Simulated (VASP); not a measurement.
# SrO (Fm-3m) in VASP: further runs

Runs on SrO. Level: LDA. Tasks: vibrations by perturbation theory.

All numbers are computed with VASP 6.6.1; they aren't measurements. Logs are shortened: lines on timing, memory, paths and dates and some standing lists are left out, and cuts for length are marked.

## 1. The cell of the first run

The structure is cubic, space group Fm-3m (No. 225). Conventional cell: a = 5.065 Å, b = 5.065 Å, c = 5.065 Å, α = 90.00°, β = 90.00°, γ = 90.00°. Sr (site symmetry m-3m) has 6 O at 2.53 Å within 3.3 Å. Within 3.3 Å of O (site symmetry m-3m) lie 6 Sr at 2.53 Å.

## 2. Vibrations by perturbation theory, LDA

Input file INCAR:

```
SYSTEM = SrO
ALGO     = Normal         ! electronic algorithm
EDIFF    = 1E-8           ! SCF threshold, eV
ENCUT    = 600            ! plane-wave cutoff, eV
GGA      = CA             ! functional
GGA_COMPAT= .FALSE.      
IBRION   = 8              ! ionic algorithm
ISIF     = 2              ! what is computed and relaxed
ISMEAR   = 0              ! smearing method
LASPH    = .TRUE.         ! aspherical terms in the spheres
LCHARG   = .TRUE.         ! write CHGCAR
LREAL    = .FALSE.        ! projectors in reciprocal space
LWAVE    = .FALSE.        ! write WAVECAR
NELM     = 120            ! most SCF steps
NSW      = 1              ! ionic steps
PREC     = Accurate       ! precision mode
SIGMA    = 0.01           ! smearing width, eV
```

Input file KPOINTS:

```
k-points
0
G
  8 8 8
  0 0 0
```

Input file POSCAR:

```
SrO
1.0
    0.0000000000      2.5323443572      2.5323443572
    2.5323443572      0.0000000000      2.5323443572
    2.5323443572      2.5323443572      0.0000000000
Sr O
1 1
Direct
    0.0000000000      0.0000000000      0.0000000000
    0.5000000000      0.5000000000      0.5000000000
```

Potentials or basis: VASP PAW LDA potentials, release 64 (Sr_sv, O).

On the command line:

```sh
cat potpaw_LDA.64/Sr_sv/POTCAR potpaw_LDA.64/O/POTCAR > POTCAR
mpirun -np 1 vasp_std > vasp.out
```

OUTCAR:

```text
SYSTEM = SrO
   EDIFF = 1E-8
   ENCUT = 600
   GGA = CA
   IBRION = 8
   ISIF = 2
   ISMEAR = 0
   LASPH = .TRUE.
   LREAL = .FALSE.
   NELM = 120
   NSW = 1
   PREC = Accurate

 ion  position               nearest neighbor table
   1  0.000  0.000  0.000-   2 2.53   2 2.53   2 2.53   2 2.53   2 2.53   2 2.53
   2  0.500  0.500  0.500-   1 2.53   1 2.53   1 2.53   1 2.53   1 2.53   1 2.53

  LATTYP: Found a face centered cubic cell.
 ALAT       =     5.0646887144

  Lattice vectors:

 A1 = (   0.0000000000,   2.5323443572,   2.5323443572)
 A2 = (   2.5323443572,   0.0000000000,   2.5323443572)
 A3 = (   2.5323443572,   2.5323443572,   0.0000000000)

Analysis of symmetry for initial positions (statically):
=====================================================================
 Subroutine PRICEL returns:
 Original cell was already a primitive cell.

 Routine SETGRP: Setting up the symmetry group for a
 face centered cubic supercell.

 Subroutine GETGRP returns: Found 48 space group operations
 (whereof 48 operations were pure point group operations)
 out of a pool of 48 trial point group operations.

The static configuration has the point symmetry O_h .

Analysis of symmetry for dynamics (positions and initial velocities):
=====================================================================
 Subroutine PRICEL returns:
 Original cell was already a primitive cell.

 Routine SETGRP: Setting up the symmetry group for a
 face centered cubic supercell.

 Subroutine GETGRP returns: Found 48 space group operations
 (whereof 48 operations were pure point group operations)
 out of a pool of 48 trial point group operations.

The dynamic configuration has the point symmetry O_h .

 Subroutine INISYM returns: Found 48 space group operations
 (whereof 48 operations are pure point group operations),
[... 523 lines left out ...]
  in kB        7.0610540      7.0610540      7.0610540     -0.0000000     -0.0000000     -0.0000000
  external PRESSURE =       7.0610540 kB  Pullay stress =       0.0000000 kB

 VOLUME and BASIS-vectors are now :
 -----------------------------------------------------------------------------
  energy-cutoff  :      600.00
  volume of cell :       32.48
      direct lattice vectors                 reciprocal lattice vectors
     0.000000000  2.532344357  2.532344357    -0.197445501  0.197445501  0.197445501
     2.532344357  0.000000000  2.532344357     0.197445501 -0.197445501  0.197445501
     2.532344357  2.532344357  0.000000000     0.197445501  0.197445501 -0.197445501

 POSITION                                       TOTAL-FORCE (eV/Angst)
 -----------------------------------------------------------------------------------
      0.00000      0.00000      0.00000         0.000000      0.000000     -0.000000
      2.53234      2.53234      2.53234         0.000000     -0.000000      0.000000
 -----------------------------------------------------------------------------------
    total drift:                                0.000000      0.000000      0.000000

  FREE ENERGIE OF THE ION-ELECTRON SYSTEM (eV)
  ---------------------------------------------------
  free  energy   TOTEN  =       -13.3888241765 eV

  energy  without entropy=      -13.3888241765  energy(sigma->0) =      -13.38882418

[... ionic steps 2 to 3 ...]

--------------------------------------- Ionic step        4  -------------------------------------------

------------------------ aborting loop because EDIFF is reached ----------------------------------------

[... ionic steps 5 to 6 ...]

--------------------------------------- Ionic step        7  -------------------------------------------

 Free energy of the ion-electron system (eV)
  ---------------------------------------------------
  ---------------------------------------------------
  free energy    TOTEN  =        -0.35911222 eV

  energy without entropy =       -0.35911222

------------------------ aborting loop because EDIFF is reached ----------------------------------------

 INTERNAL STRAIN TENSOR  FOR ION    2  DIRECTION 1   (eV/Angst):
 -----------------------------------------------------------------------------
     0.00141  0.00000 -0.00000
     0.00000 -0.00445 -0.00000
    -0.00000 -0.00000 -0.00445

 INTERNAL STRAIN TENSOR FOR ION    2 for displacements in x,y,z  (eV/Angst):
          X           Y           Z          XY          YZ          ZX
  --------------------------------------------------------------------------------
  x     0.00000     0.00000     0.00000     0.00000     0.00000     0.00000
  y     0.00000     0.00000     0.00000     0.00000     0.00000     0.00000
  z     0.00000     0.00000     0.00000     0.00000     0.00000     0.00000

 SECOND DERIVATIVES (NOT SYMMETRIZED)
 ------------------------------------
               1X          1Y          1Z          2X          2Y          2Z
  1X    -2.495704    0.000000    0.000000    2.495704    0.000000    0.000000
  1Y     0.000000   -2.495704    0.000000    0.000000    2.495704    0.000000
  1Z     0.000000    0.000000   -2.495704    0.000000    0.000000    2.495704
  2X     2.490874    0.000000    0.000000   -2.490874    0.000000    0.000000
  2Y     0.000000    2.490874    0.000000    0.000000   -2.490874    0.000000
  2Z     0.000000    0.000000    2.490874    0.000000    0.000000   -2.490874

 Eigenvectors and eigenvalues of the dynamical matrix
 ----------------------------------------------------

   1 f  =    6.708908 THz    42.153311 2PiTHz  223.785077 cm-1    27.745801 meV
             X         Y         Z           dx          dy          dz
      0.000000  0.000000  0.000000     0.000000    0.393273    0.000000
      2.532344  2.532344  2.532344     0.000000   -0.919422    0.000000
[... 21 lines left out ...]
   6 f/i=    0.002350 THz     0.014764 2PiTHz    0.078381 cm-1     0.009718 meV
             X         Y         Z           dx          dy          dz
      0.000000  0.000000  0.000000     0.000000    0.000000    0.919422
      2.532344  2.532344  2.532344     0.000000    0.000000    0.393273

--------------------------------------------------------------------------------------------------------

 ELASTIC MODULI CONTR FROM IONIC RELAXATION (kBar)
 Direction    XX          YY          ZZ          XY          YZ          ZX
 --------------------------------------------------------------------------------
 XX           0.0000      0.0000      0.0000      0.0000      0.0000      0.0000
 YY           0.0000      0.0000      0.0000      0.0000      0.0000      0.0000
 ZZ           0.0000      0.0000      0.0000      0.0000      0.0000      0.0000
 XY           0.0000      0.0000      0.0000      0.0000      0.0000      0.0000
 YZ           0.0000      0.0000      0.0000      0.0000      0.0000      0.0000
 ZX           0.0000      0.0000      0.0000      0.0000      0.0000      0.0000
 --------------------------------------------------------------------------------
```

stdout:

```text
POSCAR found type information on POSCAR SrO
 POSCAR found :  2 types and       2 ions
 scaLAPACK will be used
 LDA part: xc-table for (Slater(with rela. corr.)+CA(PZ))
 , standard interpolation
 POSCAR, INCAR and KPOINTS ok, starting setup
 FFT: planning ... GRIDC
 FFT: planning ... GRID_SOFT
 FFT: planning ... GRID
 WAVECAR not read
 entering main loop
 Linear response reoptimize wavefunctions to high precision
 Linear response DOF=           2
 Linear response progress:
 first order change of Fermi-energy   0.39521E-03
 force on displaced ion       1 direction 1 :  -2.496   0.000   0.000
 Linear response progress:
 first order change of Fermi-energy   0.14014E+02
 force on displaced ion       2 direction 1 :  -2.491   0.000   0.000
 Linear response finished
```

Wall time 2.4 min (1 thread of Intel Xeon 8481C, shared host); peak memory 0.22 GiB.

What came out:

- Highest phonon frequency at Γ, LO-TO splitting left out: 224 cm⁻¹

Phonon frequencies in cm⁻¹ (negative: imaginary):
```
              q point        frequencies
(0.000, 0.000, 0.000)  0 0 0 224 224 224
```

## 3. Vibrations by perturbation theory, LDA

INCAR is that of step 2.

KPOINTS is that of step 2.

Input file POSCAR:

```
SrO
1.0
    0.0000000000      2.5323443542      2.5323443542
    2.5323443542      0.0000000000      2.5323443542
    2.5323443542      2.5323443542      0.0000000000
Sr O
1 1
Direct
    0.0000000000      0.0000000000      0.0000000000
    0.5000000000      0.5000000000      0.5000000000
```

Potentials or basis: VASP PAW LDA potentials, release 64 (Sr_sv, O).

On the command line:

```sh
cat potpaw_LDA.64/Sr_sv/POTCAR potpaw_LDA.64/O/POTCAR > POTCAR
mpirun -np 1 vasp_std > vasp.out
```

OUTCAR:

```text
SYSTEM = SrO
   EDIFF = 1E-8
   ENCUT = 600
   GGA = CA
   IBRION = 8
   ISIF = 2
   ISMEAR = 0
   LASPH = .TRUE.
   LREAL = .FALSE.
   NELM = 120
   NSW = 1
   PREC = Accurate

 ion  position               nearest neighbor table
   1  0.000  0.000  0.000-   2 2.53   2 2.53   2 2.53   2 2.53   2 2.53   2 2.53
   2  0.500  0.500  0.500-   1 2.53   1 2.53   1 2.53   1 2.53   1 2.53   1 2.53

  LATTYP: Found a face centered cubic cell.
 ALAT       =     5.0646887084

  Lattice vectors:

 A1 = (   0.0000000000,   2.5323443542,   2.5323443542)
 A2 = (   2.5323443542,   0.0000000000,   2.5323443542)
 A3 = (   2.5323443542,   2.5323443542,   0.0000000000)

Analysis of symmetry for initial positions (statically):
=====================================================================
 Subroutine PRICEL returns:
 Original cell was already a primitive cell.

 Routine SETGRP: Setting up the symmetry group for a
 face centered cubic supercell.

 Subroutine GETGRP returns: Found 48 space group operations
 (whereof 48 operations were pure point group operations)
 out of a pool of 48 trial point group operations.

The static configuration has the point symmetry O_h .

Analysis of symmetry for dynamics (positions and initial velocities):
=====================================================================
 Subroutine PRICEL returns:
 Original cell was already a primitive cell.

 Routine SETGRP: Setting up the symmetry group for a
 face centered cubic supercell.

 Subroutine GETGRP returns: Found 48 space group operations
 (whereof 48 operations were pure point group operations)
 out of a pool of 48 trial point group operations.

The dynamic configuration has the point symmetry O_h .

 Subroutine INISYM returns: Found 48 space group operations
 (whereof 48 operations are pure point group operations),
 and found     1 'primitive' translations

----------------------------------------------------------------------------------------

                                     Primitive cell

  volume of cell :      32.4787

  direct lattice vectors                    reciprocal lattice vectors
     0.000000000  2.532344354  2.532344354    -0.197445501  0.197445501  0.197445501
     2.532344354  0.000000000  2.532344354     0.197445501 -0.197445501  0.197445501
     2.532344354  2.532344354  0.000000000     0.197445501  0.197445501 -0.197445501

  length of vectors
     3.581275730  3.581275730  3.581275730     0.341985640  0.341985640  0.341985640

  position of ions in fractional coordinates (direct lattice)
     0.000000000  0.000000000  0.000000000
     0.500000000  0.500000000  0.500000000

  ion indices of the primitive-cell ions
   primitive index   ion index
                 1           1
[... 132 lines left out ...]
  band No.  band energies     occupation
      1     -30.3669      2.00000
      2     -13.2487      2.00000
      3     -12.0397      2.00000
      4     -12.0397      2.00000
      5     -12.0397      2.00000
      6       1.5693      2.00000
      7       1.5693      2.00000
      8       1.5693      2.00000
      9       5.7006      0.00000
     10       7.7675      0.00000
     11       7.7675      0.00000
     12       7.7675      0.00000
[... 331 lines left out ...]
 k-point    24 :      -0.3750    0.2500    0.1250
  band No.  band energies     occupation
      1     -30.1629      2.00000
      2     -14.6139      2.00000
      3     -12.5112      2.00000
      4     -12.3168      2.00000
      5     -11.1286      2.00000
      6      -0.1096      2.00000
      7       0.6487      2.00000
      8       0.7517      2.00000
      9       7.9834      0.00000
     10       8.3515      0.00000
     11      11.2246      0.00000
     12      11.3167      0.00000

 [... further k-points ...]
[... 5 lines left out ...]
  --------------------------------------------------------------------------------------
  -------------------------------------------------------------------------------------
  Total        0.1431388      0.1431388      0.1431388      0.0000000     -0.0000000      0.0000000
  in kB        7.0610580      7.0610580      7.0610580      0.0000000     -0.0000000      0.0000000
  external PRESSURE =       7.0610580 kB  Pullay stress =       0.0000000 kB

 VOLUME and BASIS-vectors are now :
 -----------------------------------------------------------------------------
  energy-cutoff  :      600.00
  volume of cell :       32.48
      direct lattice vectors                 reciprocal lattice vectors
     0.000000000  2.532344354  2.532344354    -0.197445501  0.197445501  0.197445501
     2.532344354  0.000000000  2.532344354     0.197445501 -0.197445501  0.197445501
     2.532344354  2.532344354  0.000000000     0.197445501  0.197445501 -0.197445501

 POSITION                                       TOTAL-FORCE (eV/Angst)
 -----------------------------------------------------------------------------------
      0.00000      0.00000      0.00000         0.000000      0.000000     -0.000000
      2.53234      2.53234      2.53234         0.000000      0.000000      0.000000
 -----------------------------------------------------------------------------------
    total drift:                                0.000000      0.000000      0.000000

  FREE ENERGIE OF THE ION-ELECTRON SYSTEM (eV)
  ---------------------------------------------------
  free  energy   TOTEN  =       -13.3888241760 eV

  energy  without entropy=      -13.3888241760  energy(sigma->0) =      -13.38882418

[... ionic steps 2 to 3 ...]

--------------------------------------- Ionic step        4  -------------------------------------------

------------------------ aborting loop because EDIFF is reached ----------------------------------------

[... ionic steps 5 to 6 ...]

--------------------------------------- Ionic step        7  -------------------------------------------

 Free energy of the ion-electron system (eV)
  ---------------------------------------------------
  ---------------------------------------------------
  free energy    TOTEN  =        -0.35911223 eV

  energy without entropy =       -0.35911223

------------------------ aborting loop because EDIFF is reached ----------------------------------------

 INTERNAL STRAIN TENSOR  FOR ION    2  DIRECTION 1   (eV/Angst):
 -----------------------------------------------------------------------------
     0.00123 -0.00000  0.00000
     0.00000 -0.00463 -0.00000
     0.00000 -0.00000 -0.00463

 INTERNAL STRAIN TENSOR FOR ION    2 for displacements in x,y,z  (eV/Angst):
          X           Y           Z          XY          YZ          ZX
  --------------------------------------------------------------------------------
  x     0.00000     0.00000     0.00000     0.00000     0.00000     0.00000
  y     0.00000     0.00000     0.00000     0.00000     0.00000     0.00000
  z     0.00000     0.00000     0.00000     0.00000     0.00000     0.00000

 SECOND DERIVATIVES (NOT SYMMETRIZED)
 ------------------------------------
               1X          1Y          1Z          2X          2Y          2Z
  1X    -2.495204    0.000000    0.000000    2.495204    0.000000    0.000000
  1Y     0.000000   -2.495204    0.000000    0.000000    2.495204    0.000000
  1Z     0.000000    0.000000   -2.495204    0.000000    0.000000    2.495204
  2X     2.490826    0.000000    0.000000   -2.490826    0.000000    0.000000
  2Y     0.000000    2.490826    0.000000    0.000000   -2.490826    0.000000
  2Z     0.000000    0.000000    2.490826    0.000000    0.000000   -2.490826

 Eigenvectors and eigenvalues of the dynamical matrix
 ----------------------------------------------------

   1 f  =    6.708749 THz    42.152312 2PiTHz  223.779772 cm-1    27.745143 meV
             X         Y         Z           dx          dy          dz
      0.000000  0.000000  0.000000    -0.382877   -0.089694   -0.000000
      2.532344  2.532344  2.532344     0.895199    0.209711   -0.000000
[... 21 lines left out ...]
   6 f/i=    0.002130 THz     0.013381 2PiTHz    0.071040 cm-1     0.008808 meV
             X         Y         Z           dx          dy          dz
      0.000000  0.000000  0.000000     0.908980    0.135820    0.025859
      2.532344  2.532344  2.532344     0.388771    0.058090    0.011060

--------------------------------------------------------------------------------------------------------

 ELASTIC MODULI CONTR FROM IONIC RELAXATION (kBar)
 Direction    XX          YY          ZZ          XY          YZ          ZX
 --------------------------------------------------------------------------------
 XX           0.0000      0.0000      0.0000      0.0000      0.0000      0.0000
 YY           0.0000      0.0000      0.0000      0.0000      0.0000      0.0000
 ZZ           0.0000      0.0000      0.0000      0.0000      0.0000      0.0000
 XY           0.0000      0.0000      0.0000      0.0000      0.0000      0.0000
 YZ           0.0000      0.0000      0.0000      0.0000      0.0000      0.0000
 ZX           0.0000      0.0000      0.0000      0.0000      0.0000      0.0000
 --------------------------------------------------------------------------------
```

Run time: 2.5 min. Hardware: 1 thread of Intel Xeon 8481C, shared host; peak memory 0.22 GiB.

Results:

```
Highest phonon frequency at Γ, LO-TO splitting left out : 224 cm⁻¹
```

Phonon frequencies in cm⁻¹ (negative: imaginary):
| q point | frequencies |
| --- | --- |
| (0.000, 0.000, 0.000) | 0 0 0 224 224 224 |
